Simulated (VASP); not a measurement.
Wanted: the native input for a VASP 6.6.1 run.

```
Task                   : single point
Functional             : PBE
Potentials or basis    : VASP PAW PBE potentials, release 64 (K_sv, Ta_pv, O, H)
Cutoff                 : 520 eV
k mesh                 : 2 × 2 × 2, shifted
Occupations            : gaussian, width 0.01 eV
Spin                   : collinear spin
Dipole correction      : no
Further INCAR settings : LREAL = Auto; ALGO = Normal; EDIFF = 1e-06; NBANDS = 182
```

The structure of K8Ta8HO24 (a cell with a defect) lies in POSCAR:

```
K8Ta8HO24
1.0
    0.0000000000      0.0000000000      8.0487713843
   -8.0487713843      0.0000000000      0.0000000000
    0.0000000000     -8.0487713843      0.0000000000
K Ta O H
8 8 24 1
Direct
    0.2500000000      0.2498628355      0.2500000000
    0.7500000000      0.2490904793      0.2500000000
    0.2500000000      0.2699618915      0.7500000000
    0.7500000000      0.2498628355      0.7500000000
    0.2500000000      0.7501371645      0.2500000000
    0.7500000000      0.7509095207      0.2500000000
    0.2500000000      0.7300381085      0.7500000000
    0.7500000000      0.7501371645      0.7500000000
    0.5008583856      0.5000000000      0.0008583856
   -0.0008583856      0.5000000000      0.0008583856
    0.5008583856      0.5000000000      0.4991416144
   -0.0008583856      0.5000000000      0.4991416144
    0.5005537377      1.0000000000      0.0005537377
   -0.0005537377      1.0000000000      0.0005537377
    0.5005537377      1.0000000000      0.4994462623
   -0.0005537377      1.0000000000      0.4994462623
    0.5008244368      0.5000000000      0.2500000000
   -0.0008244368      0.5000000000      0.2500000000
    0.5013264638      0.5000000000      0.7500000000
   -0.0013264638      0.5000000000      0.7500000000
    0.5019975342      1.0000000000      0.2500000000
   -0.0019975342      1.0000000000      0.2500000000
    0.5060632510      1.0000000000      0.7500000000
   -0.0060632510      1.0000000000      0.7500000000
    0.2500000000      0.0000000000      0.0060632510
    0.7500000000      0.0000000000      0.0019975342
    0.2500000000      0.0000000000      0.4939367490
    0.7500000000      0.0000000000      0.4980024658
    0.2500000000      0.5000000000      0.0013264638
    0.7500000000      0.5000000000      0.0008244368
    0.2500000000      0.5000000000      0.4986735362
    0.7500000000      0.5000000000      0.4991755632
    0.5001588118      0.2503387860      0.4998411882
   -0.0001588118      0.2503387860      0.4998411882
    0.5001588118      0.2503387860      1.0001588118
   -0.0001588118      0.2503387860      1.0001588118
    0.5001588118      0.7496612140      0.4998411882
   -0.0001588118      0.7496612140      0.4998411882
    0.5001588118      0.7496612140      1.0001588118
   -0.0001588118      0.7496612140      1.0001588118
    0.2500000000      0.0000000000      0.7500000000
```

This cell differs from its parent crystal: with an interstitial atom, then relaxed in part.

The input as run:

INCAR

```
ALGO = Normal ; EDIFF = 1E-6
ENCUT = 520 ; GGA = PE
ISIF = 2 ; ISMEAR = 0
ISPIN = 2 ; LASPH = True
LCHARG = False ; LMAXMIX = 4
LORBIT = 11 ; LREAL = Auto
LUSENCCL = False ; LWAVE = False
MAGMOM = 0 0 0.143 0 0 0 0.143 0 0 0 0 0 0 0 0 0 0 0 0 0 0 0 0.143 0.143 0.143 0 0.143 0 0 0 0 0 0 0 0 0 0 0 0 0 0.143 ; NBANDS = 182
NELM = 150 ; PREC = Accurate
SIGMA = 0.01
```

KPOINTS

```
Automatic mesh
0
Gamma
  2 2 2
  0.5 0.5 0.5
```

Potentials or basis: VASP PAW PBE potentials, release 64 (K_sv, Ta_pv, O, H).

Launch:

```bash
$ cat potpaw_PBE.64/K_sv/POTCAR potpaw_PBE.64/Ta_pv/POTCAR potpaw_PBE.64/O/POTCAR potpaw_PBE.64/H/POTCAR > POTCAR
$ mpirun -np 1 vasp_std > vasp.out
```

Results of the run:

| Property | Result |
| --- | --- |
| Pressure | 1.5 GPa |
| Largest force | 0.020 eV/Å |
| Band gap on the k mesh | 1.11 eV |
| Net moment | 1.00 μB per cell |
| Site moments | K +0.00, +0.02 (each value once); Ta +0.00, +0.02 (each value once); O -0.00, +0.00, +0.03 (each value once); H +0.35 μB |
| Valence electrons inside the program's atomic spheres | K 7.61, 7.63 (each value once); Ta 8.70, 8.69 (each value once); O 5.07, 5.06 (each value once); H 0.46 |

Caveat: the cell differs from its parent crystal (with an interstitial atom, then relaxed in part); spin-orbit coupling is left out, which moves the levels of the heavy elements.

Wall time 54 s on 1 × NVIDIA H100 80GB with 1 thread of Intel Xeon 8481C (shared host), peak memory 1.4 GiB.
